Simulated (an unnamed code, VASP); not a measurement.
# TiAl3F: VASP beside the unnamed code

The input INCAR:

```
SYSTEM = TiAl3F
  ALGO = Normal
  EDIFF = 1E-6
  ENCUT = 520
  GGA = PE
  ISIF = 2
  ISMEAR = 0
  ISPIN = 2
  LASPH = .True.
  LCHARG = .True.
  LELF = .True.
  LMAXMIX = 4
  LORBIT = 11
  LREAL = .False.
  LVHAR = .True.
  LWAVE = .False.
  MAGMOM = 1 0 0 0 0
  NBANDS = 26
  NELM = 150
  PREC = Accurate
  SIGMA = 0.1
```

Contents of KPOINTS:

```
k-points
0
Gamma
  4 4 4
  0 0 0
```

The input POSCAR:

```
TiAl3F
1.0
    4.1187695800      0.0000000000      0.0000000000
    0.0000000000      4.1187695800      0.0000000000
    0.0000000000      0.0000000000      4.1187695800
Ti Al F
1 3 1
Direct
    0.5000000000      0.5000000000      0.5000000000
    0.0000000000      0.5000000000      0.5000000000
    0.5000000000      0.0000000000      0.5000000000
    0.5000000000      0.5000000000      0.0000000000
    0.0000000000      0.0000000000      0.0000000000
```

Input for the unnamed code:

```yaml
crystal:
  lattice:
    - [4.11876958, 0.0, 0.0]
    - [0.0, 4.11876958, 0.0]
    - [0.0, 0.0, 4.11876958]
  atoms:
    - { symbol: Ti, position: [0.5, 0.5, 0.5], spin: 1.0 }
    - { symbol: Al, position: [0.0, 0.5, 0.5] }
    - { symbol: Al, position: [0.5, 0.0, 0.5] }
    - { symbol: Al, position: [0.5, 0.5, 0.0] }
    - { symbol: F, position: [0.0, 0.0, 0.0] }
basis:
  ecutwfc: 420
kpoints:
  mp_grid: { grid: [4, 4, 4] }
hamiltonian:
  xc: pbe
scf:
  occupations: { method: gaussian, width: 0.1 }
  lower_state_search: "off"
output:
  forces: true
  stress: true
  eigenvalues: true
  populations: true
magnetization:
  spin_polarized: true
```

Alike in both runs: task single point; functional PBE; k mesh 4 × 4 × 4; occupations gaussian, width 0.1 eV; collinear spin.

|  | VASP | unnamed code |
| --- | --- | --- |
| version | VASP 6.6.1 | unnamed code |
| potentials or method | VASP PAW PBE potentials, release 64 (Ti_sv, Al, F) | scalar-relativistic, plane waves, PAW |
| plane-wave cutoff (eV) | 520 | 420 |
| valence electrons in the cell | 28 | 28 |

|  | VASP | unnamed code | unnamed code less VASP |
| --- | --- | --- | --- |
| gap on the k mesh at the Fermi level (eV) | none | none | - |
| net moment per atom (μB) | 0.32 | 0.34 | +0.014 |
| size of the moment on the site where the two differ most (μB) | 1.11 | 0.76 | -0.350 |

Site moments also hang on the region over which each program counts them. A gap of «none» marks a metal or a gap that the smearing closes. With one functional, cell and mesh, what is left measures potentials, basis and numerics.

The k mesh is coarse, so the values compare programs but aren't converged.

Run times:

- unnamed code: 5.7 s of wall time on 1 thread of an Intel Xeon Platinum 8259CL (Skylake/Cascade Lake), started by `dft run input.yaml --threads 1 --pin off --max-ram 2560MiB --backend cpu --events-out ev --progress --plain --runs-dir out`.

Each time is that of a single run on a shared host, so it is rough. A run may also have computed things that aren't shown. The unnamed code was a development build.
